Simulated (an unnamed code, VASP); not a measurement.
Two plane-wave programs on Na

File INCAR:

```
ALGO = Normal ; EDIFF = 1E-6
ENCUT = 520 ; GGA = PS
ISIF = 2 ; ISMEAR = 0
LASPH = T ; LCHARG = F
LREAL = F ; LWAVE = F
NBANDS = 14 ; NELM = 100
PREC = Accurate ; SIGMA = 0.15
```

KPOINTS

```
k-points
0
Gamma
  12 12 8
```

File POSCAR:

```
Na
1.0
    3.8800110275      0.0000000000      0.0000000000
   -1.9400055138      3.3601881168      0.0000000000
    0.0000000000      0.0000000000      6.2463100000
Na
2
Direct
    0.3333333333      0.6666666667      0.2500000000
    0.6666666667      0.3333333333      0.7500000000
```

Input for the unnamed code:

```yaml
crystal:
  lattice:
    - [3.8800110275, 0.0, 0.0]
    - [-1.9400055138, 3.3601881168, 0.0]
    - [0.0, 0.0, 6.24631]
  atoms:
    - { symbol: Na, position: [0.3333333333, 0.6666666667, 0.25] }
    - { symbol: Na, position: [0.6666666667, 0.3333333333, 0.75] }
basis:
  ecutwfc: 420
kpoints:
  mp_grid: { grid: [12, 12, 8] }
hamiltonian:
  xc: pbesol
scf:
  occupations: { method: gaussian, width: 0.15 }
output:
  forces: true
  stress: true
  eigenvalues: true
```

Change from the starting cell: strain +0.030 along x and y, +0.015 along z, atoms carried along.

Alike in both runs: task single point; functional PBEsol; k mesh 12 × 12 × 8; occupations gaussian, width 0.15 eV; no spin polarisation.

|  | VASP | unnamed code |
| --- | --- | --- |
| version | VASP 6.6.1 | unnamed code |
| potentials or method | VASP PAW PBE potentials, release 64 (Na_pv) | scalar-relativistic, plane waves, PAW |
| plane-wave cutoff (eV) | 520 | 420 |
| valence electrons in the cell | 14 | 18 |

```csv
,VASP,unnamed code,unnamed code less VASP
gap on the k mesh at the Fermi level (eV),none,none,-
pressure (GPa),-0.7,-0.7,-0.03
```

VASP's potentials were made for PBE, not for PBEsol. A gap of «none» marks a metal or a gap that the smearing closes. VASP's potentials hold 14 valence electrons a cell and the unnamed code's 18, so a difference there can come from the potentials and not from the codes.

How long it took:

|  | unnamed code | VASP |
| --- | --- | --- |
| wall time | 6.8 s | not given |
| run on | 1 thread | 1 core |
| processor | Arm Neoverse N1 | Intel Xeon 6975P-C (Granite Rapids) |
| launch command | `dft run input.yaml --threads 1 --pin off --max-ram 2560MiB --backend cpu --events-out ev --progress --plain --runs-dir out` | `mpirun -np 1 vasp_std > vasp.out` |

Each time is that of a single run on a host shared with other jobs, which can slow it. A time includes anything else that the run computed. The unnamed code was a development build. These times show the scale of the cost.
